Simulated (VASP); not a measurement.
Here is a VASP 6.6.1 calculation.

The input INCAR:

```
SYSTEM = P2C2O
PREC = Accurate
ENCUT = 520
EDIFF = 1E-6
ISMEAR = 0
SIGMA = 0.1
LREAL = .False.
LASPH = .True.
NELM = 80
ALGO = Normal
ISIF = 2
LWAVE = .False.
LCHARG = .False.
GGA = PE
IVDW = 12
NBANDS = 35
```

KPOINTS

```
Automatic mesh
0
Gamma
  6 4 4
  0 0 0
```

POSCAR

```
P2C2O
1.0
    2.9146291937     -0.0101437680      0.2001641755
    0.1216751088      4.8378102534     -0.3587088606
    0.8449071519      1.2453976070      7.3420249223
P C O
4 4 2
Direct
    0.8851551472      0.3517280293      0.6269412924
    0.3194548607      0.8294463901      0.7710012041
    0.5582023500      0.2255545444      0.2762499712
    0.1521096346      0.7096146877      0.2019262023
    0.0108513442      0.3775950362      0.3712460539
    0.6000303178      0.8759616333      0.2788667879
    0.3622751082      0.1722192297      0.6840668058
    0.8509645708      0.6714662287      0.7083842320
    0.1923861066      0.8572397598      0.9875619085
    0.5685705601      0.4291744606      0.0937555419
```

Potentials or basis: VASP PAW PBE potentials, release 64 (P, C, O).

The run is started by

```bash
$ cat potpaw_PBE.64/P/POTCAR potpaw_PBE.64/C/POTCAR potpaw_PBE.64/O/POTCAR > POTCAR
$ mpirun -np 1 vasp_std > vasp.out
```

(1) Estimate the pressure.

(2) Estimate the dispersion energy per atom.

(3) Estimate the band gap on the k mesh.

## Answers

(1) -0.6 GPa.

(2) -0.270 eV.

(3) 1.04 eV (least direct gap 1.39 eV).

Timing: the PBE+D3(BJ) single point behind this (10 atoms in its input) took 78 s of wall time on one MPI rank of Intel Xeon 6975P-C (Granite Rapids). The host was shared with other jobs, which can slow a run.
